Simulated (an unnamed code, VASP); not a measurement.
# Cs2AgBiBr6 in VASP and in the unnamed code

Contents of INCAR:

```
ALGO = Normal ; EDIFF = 1E-7
ENCUT = 520 ; GGA = PE
ISIF = 2 ; ISMEAR = 0
LASPH = True ; LCHARG = False
LREAL = False ; LWAVE = False
NBANDS = 54 ; NELM = 60
PREC = Accurate ; SIGMA = 0.01
```

KPOINTS

```
k-points
0
Gamma
  4 4 4
```

POSCAR

```
Cs2AgBiBr6
1.0
    0.0000000000      5.8498953414      5.8498953414
    5.8498953414      0.0000000000      5.8498953414
    5.8498953414      5.8498953414      0.0000000000
Cs Ag Bi Br
2 1 1 6
Direct
    0.2500000000      0.2500000000      0.2500000000
    0.7500000000      0.7500000000      0.7500000000
    0.0000000000      0.0000000000      0.0000000000
    0.5000000000      0.5000000000      0.5000000000
    0.2486135607      0.7513864393      0.7513864393
    0.2486135607      0.7513864393      0.2486135607
    0.7513864393      0.2486135607      0.7513864393
    0.7513864393      0.2486135607      0.2486135607
    0.7513864393      0.7513864393      0.2486135607
    0.2486135607      0.2486135607      0.7513864393
```

Input for the unnamed code:

```yaml
crystal:
  lattice:
    - [0.0, 5.8498953414, 5.8498953414]
    - [5.8498953414, 0.0, 5.8498953414]
    - [5.8498953414, 5.8498953414, 0.0]
  atoms:
    - { symbol: Cs, position: [0.25, 0.25, 0.25] }
    - { symbol: Cs, position: [0.75, 0.75, 0.75] }
    - { symbol: Ag, position: [0.0, 0.0, 0.0] }
    - { symbol: Bi, position: [0.5, 0.5, 0.5] }
    - { symbol: Br, position: [0.2486135607, 0.7513864393, 0.7513864393] }
    - { symbol: Br, position: [0.2486135607, 0.7513864393, 0.2486135607] }
    - { symbol: Br, position: [0.7513864393, 0.2486135607, 0.7513864393] }
    - { symbol: Br, position: [0.7513864393, 0.2486135607, 0.2486135607] }
    - { symbol: Br, position: [0.7513864393, 0.7513864393, 0.2486135607] }
    - { symbol: Br, position: [0.2486135607, 0.2486135607, 0.7513864393] }
kpoints:
  mp_grid: { grid: [4, 4, 4] }
hamiltonian:
  xc: pbe
scf:
  occupations: { method: fixed }
  n_extra_bands: 6
output:
  forces: true
  stress: true
  eigenvalues: true
```

Alike in both runs: task single point; functional PBE; k mesh 4 × 4 × 4; no spin polarisation.

```csv
,VASP,unnamed code
version,VASP 6.6.1,unnamed code
potentials or method,"VASP PAW PBE potentials, release 64 (Cs_sv, Ag, Bi_d, Br)","plane waves, PAW"
plane-wave cutoff (eV),520,420
occupations,"gaussian, width 0.01 eV",fixed
valence electrons in the cell,86,94
```

|  | VASP | unnamed code | unnamed code less VASP |
| --- | --- | --- | --- |
| gap on the k mesh at the Fermi level (eV) | 1.38 | 1.37 | -0.004 |
| pressure (GPa) | -1.2 | -1.2 | +0.01 |
| rms of the force components (eV/Å) | 0.070 | 0.071 | +0.0013 |

Atom by atom the forces differ by 0.001 eV/Å (rms over components). VASP's potentials hold 86 valence electrons a cell and the unnamed code's 94, so a difference there can come from the potentials and not from the codes.

Neither program's run includes spin-orbit coupling.

Time and hardware:

|  | VASP | unnamed code |
| --- | --- | --- |
| wall time | not given | 6.6 s |
| run on | 1 core | 2 threads |
| processor | Intel Xeon 8259CL | Arm Neoverse V1 |
| launch command | `mpirun -np 1 vasp_std > vasp.out` | `dft run input.yaml --threads 2 --pin off --max-ram 3686MiB --backend cpu --events-out ev --progress --plain --runs-dir out` |

Each time is that of a single run on a host shared with other jobs, which can slow it. A run may also have computed things that aren't shown. The unnamed code was a development build.
